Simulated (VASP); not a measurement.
Crystal: Cu.

```xyz
4
Lattice="2.5308 0.0000 0.0000 -1.2654 2.1917 0.0000 0.0000 0.0000 8.2618" Properties=species:S:1:pos:R:3 pbc="T T T"
Cu    0.0000    0.0000    0.0000
Cu    0.0000    1.4611    2.0655
Cu    0.0000    0.0000    4.1309
Cu    1.2654    0.7306    6.1964
```

This isn't the form of Cu at room conditions, which is fcc.

* Program: VASP 6.6.1
* Task: relaxation of cell and atoms
* Functional: PBEsol
* Dispersion: D3(BJ)
* Potentials or basis: VASP PAW PBE potentials, release 64 (Cu)
* Cutoff: 600 eV
* k mesh: 9 × 9 × 3
* Occupations: gaussian, width 0.05 eV
* Spin: no spin polarisation

At the start: pressure -8.7 GPa; volume 11.46 Å³/atom.

Task: How do energy, volume and symmetry change on relaxing?

Result: Over 3 steps the energy falls by 17.8 meV/atom and the volume is 10.85 Å³/atom (-5.3 %); space group P6_3/mmc (No. 194, to 0.1 Å) before and after.

The path:
```tsv
step	energy change (eV)	largest force (eV/Å)	pressure (GPa)	volume (Å³)
1	0.0000	0.0000	-8.71	45.83
2	-0.0338	0.0000	7.78	41.82
3	-0.0710	0.0000	-0.05	43.41
```

Final structure:
```xyz
4
Lattice="2.4828 0.0000 0.0000 -1.2414 2.1501 0.0000 0.0000 0.0000 8.1312" Properties=species:S:1:pos:R:3 pbc="T T T"
Cu    0.0000    0.0000    0.0000
Cu    0.0000    1.4334    2.0328
Cu    0.0000    0.0000    4.0656
Cu    1.2414    0.7167    6.0984
```

Caveat: the PAW data sets were made with another functional, which shifts forces and pressure a little.

The PBEsol+D3(BJ) cell relaxation behind this (4 atoms in its input) took 1.9 min of wall time on one MPI rank of Intel Xeon 6975P-C (Granite Rapids). Command: `mpirun -np 1 vasp_std > vasp.out`. The host was shared, so the time is rough.
